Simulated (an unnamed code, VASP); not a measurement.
**B3As4 in VASP and in the unnamed code**

```
B As
1.0
     3.41217    0.00000    0.00000
    -1.70609    2.95503    0.00000
     0.00000    0.00000   10.49987
B As
3 4
Direct
  0.00000 0.00000 0.08307
  0.00000 0.00000 0.91693
  0.00000 0.00000 0.50000
  0.33333 0.66667 0.39012
  0.66667 0.33333 0.60988
  0.66667 0.33333 0.85086
  0.33333 0.66667 0.14914
```

Change from the starting cell: species swapped into the Nb3S4 type (P-3m1, No. 164).

Alike in both runs: functional PBE; k mesh 6 × 6 × 2; occupations gaussian, width 0.1 eV; no spin polarisation.

The unnamed code relaxed the structure, and its values are those at the end. VASP's run is a single point on that final structure, the one shown.

```csv
,VASP,unnamed code
version,VASP 6.6.1,unnamed code
potentials or method,"VASP PAW PBE potentials, release 64 (B, As), cutoff 500 eV","scalar-relativistic, plane waves, PAW"
valence electrons in the cell,29,69
```

|  | VASP | unnamed code | unnamed code less VASP |
| --- | --- | --- | --- |
| gap on the k mesh at the Fermi level (eV) | none | none | - |
| pressure (GPa) | 0.3 | 0.0 | -0.38 |
| rms of the force components (eV/Å) | 0.009 | 0.001 | -0.0088 |

A gap of «none» marks a metal or a gap that the smearing closes. VASP's potentials hold 29 valence electrons a cell and the unnamed code's 69, so a difference there can come from the potentials and not from the codes.

Cost of the runs:

|  | VASP | unnamed code |
| --- | --- | --- |
| wall time | not given | 32 s |
| run on | 1 core | 1 thread |
| processor | Intel Xeon Platinum 8375C (Ice Lake) | Arm Neoverse V1 |
| launch command | `mpirun -np 1 vasp_std > vasp.out` | `dft run input.yaml --threads 1 --pin off --max-ram 2560MiB --backend cpu --events-out ev --progress --plain --runs-dir out` |

Each run was timed once on a host shared with other jobs, which can slow it. The unnamed code's time covers its whole relaxation, of 8 steps. The unnamed code was a development build. These times show the scale of the cost.
